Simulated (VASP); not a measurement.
# Si4W2Cl in VASP: further runs

Si4W2Cl is run at these levels: PBE; tasks: single point.

All numbers are computed with VASP 6.6.1; they aren't measurements. Logs are shortened: lines on timing, memory, paths and dates and some standing lists are left out, and cuts for length are marked.

## Step 1: The cell of the first run

The cell holds a slab with vacuum, 7 atoms: a = 3.229 Å, b = 3.229 Å, c = 21.937 Å, α = 90.00°, β = 90.00°, γ = 90.00°.

## Step 2: Single point, PBE

File INCAR:

```
PREC     = Accurate       # precision mode
ENCUT    = 520            # plane-wave cutoff, eV
EDIFF    = 1E-7           # SCF threshold, eV
ISMEAR   = 0              # smearing method
SIGMA    = 0.1            # smearing width, eV
LREAL    = F              # projectors in reciprocal space
LASPH    = T              # aspherical terms in the spheres
NELM     = 100            # most SCF steps
ALGO     = Normal         # electronic algorithm
ISIF     = 2              # what is computed and relaxed
LWAVE    = F              # write WAVECAR
LCHARG   = T              # write CHGCAR
LDIPOL   = T            
IDIPOL   = 3            
DIPOL    = 0.5 0.5 0.364
GGA      = PE             # functional
LELF     = T              # ELF
LVHAR    = T            
LVACPOTAV= T            
NBANDS   = 34             # bands
```

File KPOINTS:

```
Automatic mesh
0
Gamma
  8 8 1
```

File POSCAR:

```
Si4W2Cl
1.0
    3.2290359795      0.0000000000      0.0000000000
    0.0000000000      3.2290359795      0.0000000000
    0.0000000000      0.0000000000     21.9368337387
Si W Cl
4 2 1
Direct
    0.0000000000      0.0000000000      0.1823417202
    0.0000000000      0.0000000000      0.3010024140
    0.5000000000      0.5000000000      0.3590131320
    0.5000000000      0.5000000000      0.4757675544
    0.5000000000      0.5000000000      0.2416720671
    0.0000000000      0.0000000000      0.4178417948
    0.5000000000      0.5000000000      0.5695764549
```

Potentials or basis: VASP PAW PBE potentials, release 64 (Si, W_sv, Cl).

Started as:

```bash
$ cat potpaw_PBE.64/Si/POTCAR potpaw_PBE.64/W_sv/POTCAR potpaw_PBE.64/Cl/POTCAR > POTCAR
$ mpirun -np 1 vasp_std > vasp.out
```

OUTCAR:

```text
PREC = Accurate
   ENCUT = 520
   EDIFF = 1E-7
   ISMEAR = 0
   LREAL = F
   LASPH = T
   NELM = 100
   ISIF = 2
   GGA = PE

 ion  position               nearest neighbor table
   1  0.000  0.000  0.182-   2 2.60   5 2.63   5 2.63   5 2.63   5 2.63
   2  0.000  0.000  0.301-   6 2.56   1 2.60   3 2.61   3 2.61   3 2.61   3 2.61   5 2.63   5 2.63
                             5 2.63   5 2.63
   3  0.500  0.500  0.359-   4 2.56   5 2.57   2 2.61   2 2.61   2 2.61   2 2.61   6 2.62   6 2.62
                             6 2.62   6 2.62
   4  0.500  0.500  0.476-   7 2.06   3 2.56   6 2.61   6 2.61   6 2.61   6 2.61
   5  0.500  0.500  0.242-   3 2.57   1 2.63   1 2.63   1 2.63   1 2.63   2 2.63   2 2.63   2 2.63
                             2 2.63
   6  0.000  0.000  0.418-   2 2.56   4 2.61   4 2.61   4 2.61   4 2.61   3 2.62   3 2.62   3 2.62
                             3 2.62
   7  0.500  0.500  0.570-   4 2.06

  LATTYP: Found a simple tetragonal cell.
 ALAT       =     3.2290359795
 C/A-ratio  =     6.7936170046

  Lattice vectors:

 A1 = (   3.2290359795,   0.0000000000,   0.0000000000)
 A2 = (   0.0000000000,   3.2290359795,   0.0000000000)
 A3 = (   0.0000000000,   0.0000000000,  21.9368337387)

Analysis of symmetry for initial positions (statically):
=====================================================================
 Subroutine PRICEL returns:
 Original cell was already a primitive cell.

 Routine SETGRP: Setting up the symmetry group for a
 simple tetragonal supercell.

 Subroutine GETGRP returns: Found  8 space group operations
 (whereof  8 operations were pure point group operations)
 out of a pool of 16 trial point group operations.

The static configuration has the point symmetry C_4v.

Analysis of symmetry for dynamics (positions and initial velocities):
=====================================================================
 Subroutine PRICEL returns:
 Original cell was already a primitive cell.

 Routine SETGRP: Setting up the symmetry group for a
 simple tetragonal supercell.

 Subroutine GETGRP returns: Found  8 space group operations
 (whereof  8 operations were pure point group operations)
 out of a pool of 16 trial point group operations.

The dynamic configuration has the point symmetry C_4v.

 Subroutine INISYM returns: Found  8 space group operations
 (whereof  8 operations are pure point group operations),
 and found     1 'primitive' translations

----------------------------------------------------------------------------------------
[... 102 lines left out ...]
   TEBEG  =    0.0;   TEEND  =   0.0 temperature during run
   PSTRESS=    0.0 pullay stress
   NELECT =      51.0000    total number of electrons
   NUPDOWN=      -1.0000    fix difference up-down
   EMIN   =  10.00;   EMAX   =-10.00  energy-range for DOS
   EFERMI =   0.00;   METHOD = LEGACY
   ISMEAR =     0;   SIGMA  =   0.10  broadening in eV -4-tet -1-fermi 0-gaus
   EFERMI_NEDOS =   21; number of points for ismear=-14 and -15
   IALGO  =     38    algorithm
   IMIX   =      4    mixing-type and parameters
     AMIX     =   0.40;   BMIX     =  1.00
     AMIX_MAG =   1.60;   BMIX_MAG =  1.00
  volume/ion in A,a.u.               =      32.68       220.50
  Fermi-wavevector in a.u.,A,eV,Ry     =   0.992716  1.875961 13.408336  0.985485
  Thomas-Fermi vector in A             =   2.124547
   LORBIT       =      0    0 simple, 1 ext, 2 COOP (PROOUT), +10 PAW based schemes
   GGA     = PE    functional components
   LHFCALC =     F    Hartree Fock is set to
   AEXX    =    0.0000 exact exchange contribution
   IVDW    =     0    specifies the selected vdW correction
   LEPSILON=     F    determine dielectric tensor
   LRPA    =     F    only Hartree local field effects (RPA)
 non-spin polarized calculation
 Gauss-broadening in eV      SIGMA  =   0.10
  energy-cutoff  :      520.00
  volume of cell :      228.73
 maximum number of plane-waves:      6214
   NGX = 13   NGY = 13   NGZ = 81

 dipolmoment           0.000000      0.000000     -0.470295 electrons x Angstroem

 number of electron      50.9999999 magnetization

 dipolmoment           0.000000      0.000000      0.056191 electrons x Angstroem

 Free energy of the ion-electron system (eV)
  ---------------------------------------------------
  ext. energy  EPLUGINS =         0.00000000
  ---------------------------------------------------
  free energy    TOTEN  =       -50.23288518 eV

  energy without entropy =      -50.20531273  energy(sigma->0) =      -50.21909895

 E-fermi :   1.8364     XC(G=0):  -6.1402

 val. band max:        1.8360859584   @ k =   0.2500   0.1250   0.0000
 cond. band min:       1.8372089550   @ k =   0.3750   0.0000   0.0000
 fundamental gap:      0.0011229965
 Fermi energy:         1.8363922930

 k-point     1 :       0.0000    0.0000    0.0000
  band No.  band energies     occupation
      1     -71.9753      2.00000
      2     -71.9325      2.00000
      3     -36.2162      2.00000
      4     -36.2063      2.00000
      5     -36.2063      2.00000
      6     -36.1925      2.00000
[... 544 lines left out ...]
     33       5.7752      0.00000
     34       6.1713      0.00000

------------------------ aborting loop because EDIFF is reached ----------------------------------------

  FORCE on cell =-STRESS in cart. coord.  units (eV):
  Direction    XX          YY          ZZ          XY          YZ          ZX
  --------------------------------------------------------------------------------------
  -------------------------------------------------------------------------------------
  Total       -0.4063666     -0.4063666      0.1356180      0.0000000      0.0000000      0.0000000
  in kB       -2.8464847     -2.8464847      0.9499661      0.0000000      0.0000000      0.0000000
  external PRESSURE =      -1.5810011 kB  Pullay stress =       0.0000000 kB

 VOLUME and BASIS-vectors are now :
 -----------------------------------------------------------------------------
  energy-cutoff  :      520.00
  volume of cell :      228.73
      direct lattice vectors                 reciprocal lattice vectors
     3.229035979  0.000000000  0.000000000     0.309689953  0.000000000  0.000000000
     0.000000000  3.229035979  0.000000000     0.000000000  0.309689953  0.000000000
     0.000000000  0.000000000 21.936833739     0.000000000  0.000000000  0.045585430

 POSITION                                       TOTAL-FORCE (eV/Angst)
 -----------------------------------------------------------------------------------
      0.00000      0.00000      4.00000         0.000000      0.000000      0.423300
      0.00000      0.00000      6.60304        -0.000000      0.000000     -0.530059
      1.61452      1.61452      7.87561         0.000000     -0.000000     -0.273893
      1.61452      1.61452     10.43683         0.000000      0.000000      0.613257
      1.61452      1.61452      5.30152         0.000000      0.000000     -0.004666
      0.00000      0.00000      9.16613         0.000000     -0.000000     -0.184592
      1.61452      1.61452     12.49470         0.000000      0.000000     -0.043349
 -----------------------------------------------------------------------------------
    total drift:                                0.000000     -0.000000     -0.000156

  FREE ENERGIE OF THE ION-ELECTRON SYSTEM (eV)
  ---------------------------------------------------
  free  energy   TOTEN  =       -50.2328851761 eV

  energy  without entropy=      -50.2053127333  energy(sigma->0) =      -50.21909895

 vacuum level on the upper side and lower side of the slab         7.200         6.225
```

Wall time 6.8 min (1 thread of Intel Xeon 8259CL, shared host); peak memory 0.36 GiB.

Results:

* Free energy: -50.2329 eV
* Largest force: 0.613 eV/Å
* Band gap on the k mesh: zero (an odd number of electrons rules out a gap without spin polarisation)

Forces in eV/Å, atoms in the order of the input:
```
Si   0.000  0.000  0.423
Si   0.000  0.000 -0.530
Si   0.000  0.000 -0.274
Si   0.000  0.000  0.613
W    0.000  0.000 -0.005
W    0.000  0.000 -0.185
Cl   0.000  0.000 -0.043
```

Caveat: spin-orbit coupling is left out, which moves the levels of the heavy elements; an odd number of electrons without spin polarisation forces a metal; a magnetic or distorted state may lie lower.

## Step 3: Single point, PBE

File INCAR:

```
PREC = Accurate ; ENCUT = 520
EDIFF = 1E-6 ; ISMEAR = 0
SIGMA = 0.1 ; LREAL = F
LASPH = T ; NELM = 80
ALGO = Normal ; ISIF = 2
LWAVE = F ; LCHARG = F
LDIPOL = T ; IDIPOL = 3
DIPOL = 0.5 0.5 0.361 ; GGA = PE
NBANDS = 34
```

File KPOINTS:

```
regular mesh
0
Gamma
  8 8 1
```

POSCAR, as its differences from that of step 2:

```diff
@@ -14,2 +14,2 @@
     0.0000000000      0.0000000000      0.4178417948
-    0.5000000000      0.5000000000      0.5695764549
+    1.0000000000      1.0000000000      0.5472699550
```

Potentials or basis: VASP PAW PBE potentials, release 64 (Si, W_sv, Cl).

Started as:

```bash
$ cat potpaw_PBE.64/Si/POTCAR potpaw_PBE.64/W_sv/POTCAR potpaw_PBE.64/Cl/POTCAR > POTCAR
$ mpirun -np 1 vasp_std > vasp.out
```

OUTCAR:

```text
PREC = Accurate
   ENCUT = 520
   EDIFF = 1E-6
   ISMEAR = 0
   LREAL = F
   LASPH = T
   NELM = 80
   ISIF = 2
   GGA = PE

 ion  position               nearest neighbor table
   1  0.000  0.000  0.182-   2 2.60   5 2.63   5 2.63   5 2.63   5 2.63
   2  0.000  0.000  0.301-   6 2.56   1 2.60   3 2.61   3 2.61   3 2.61   3 2.61   5 2.63   5 2.63
                             5 2.63   5 2.63
   3  0.500  0.500  0.359-   4 2.56   5 2.57   2 2.61   2 2.61   2 2.61   2 2.61   6 2.62   6 2.62
                             6 2.62   6 2.62
   4  0.500  0.500  0.476-   3 2.56   6 2.61   6 2.61   6 2.61   6 2.61   7 2.77   7 2.77   7 2.77
                             7 2.77
[... 765 lines left out ...]
  in kB        5.5954104      5.5954104     -3.1812925      0.0000000      0.0000000      0.0000000
  external PRESSURE =       2.6698428 kB  Pullay stress =       0.0000000 kB

 VOLUME and BASIS-vectors are now :
 -----------------------------------------------------------------------------
  energy-cutoff  :      520.00
  volume of cell :      228.73
      direct lattice vectors                 reciprocal lattice vectors
     3.229035979  0.000000000  0.000000000     0.309689953  0.000000000  0.000000000
     0.000000000  3.229035979  0.000000000     0.000000000  0.309689953  0.000000000
     0.000000000  0.000000000 21.936833739     0.000000000  0.000000000  0.045585430

 POSITION                                       TOTAL-FORCE (eV/Angst)
 -----------------------------------------------------------------------------------
      0.00000      0.00000      4.00000         0.000000      0.000000      0.376448
      0.00000      0.00000      6.60304         0.000000      0.000000     -0.532969
      1.61452      1.61452      7.87561         0.000000     -0.000000     -0.397809
      1.61452      1.61452     10.43683         0.000000      0.000000     -0.030787
      1.61452      1.61452      5.30152         0.000000      0.000000      0.081145
      0.00000      0.00000      9.16613        -0.000000      0.000000      0.502288
      0.00000      0.00000     12.00537        -0.000000      0.000000      0.001683
 -----------------------------------------------------------------------------------
    total drift:                                0.000000     -0.000000     -0.000277

  FREE ENERGIE OF THE ION-ELECTRON SYSTEM (eV)
  ---------------------------------------------------
  free  energy   TOTEN  =       -49.3064206959 eV

  energy  without entropy=      -49.2934820691  energy(sigma->0) =      -49.29995138

 vacuum level on the upper side and lower side of the slab         7.076         6.439
```

OSZICAR:

```text
N       E                     dE             d eps       ncg     rms          rms(c)
DAV:   1     0.411541642918E+03    0.41154E+03   -0.26601E+04  1220   0.129E+03
DAV:   2    -0.258009868116E+02   -0.43734E+03   -0.42645E+03  1274   0.330E+02
DAV:   3    -0.508571955414E+02   -0.25056E+02   -0.24338E+02  1294   0.733E+01
[... 20 lines left out ...]
DAV:  24    -0.493064095691E+02   -0.77179E-05   -0.46428E-07   820   0.287E-03    0.131E-03
DAV:  25    -0.493064160327E+02   -0.64635E-05   -0.26764E-07   742   0.193E-03    0.680E-04
DAV:  26    -0.493064184817E+02   -0.24490E-05   -0.11910E-07   680   0.168E-03    0.513E-04
DAV:  27    -0.493064202414E+02   -0.17597E-05   -0.83240E-08   640   0.114E-03    0.381E-04
DAV:  28    -0.493064206959E+02   -0.45449E-06   -0.40257E-08   662   0.839E-04
   1 F= -.49306421E+02 E0= -.49299951E+02  d E =-.129386E-01
```

Wall time 5.9 min (1 thread of Intel Xeon 8259CL, shared host); peak memory 0.36 GiB.

Results:

```
Free energy            : -49.3064 eV
Largest force          : 0.533 eV/Å
Band gap on the k mesh : zero (an odd number of electrons rules out a gap without spin polarisation)
```

Forces on the atoms (eV/Å):
```
Si   0.000  0.000  0.376
Si   0.000  0.000 -0.533
Si   0.000  0.000 -0.398
Si   0.000  0.000 -0.031
W    0.000  0.000  0.081
W    0.000  0.000  0.502
Cl   0.000  0.000  0.002
```

Caveat: spin-orbit coupling is left out, which moves the levels of the heavy elements; an odd number of electrons without spin polarisation forces a metal; a magnetic or distorted state may lie lower.

The gap in the log of VASP goes by the Fermi energy; the results here count the filled bands.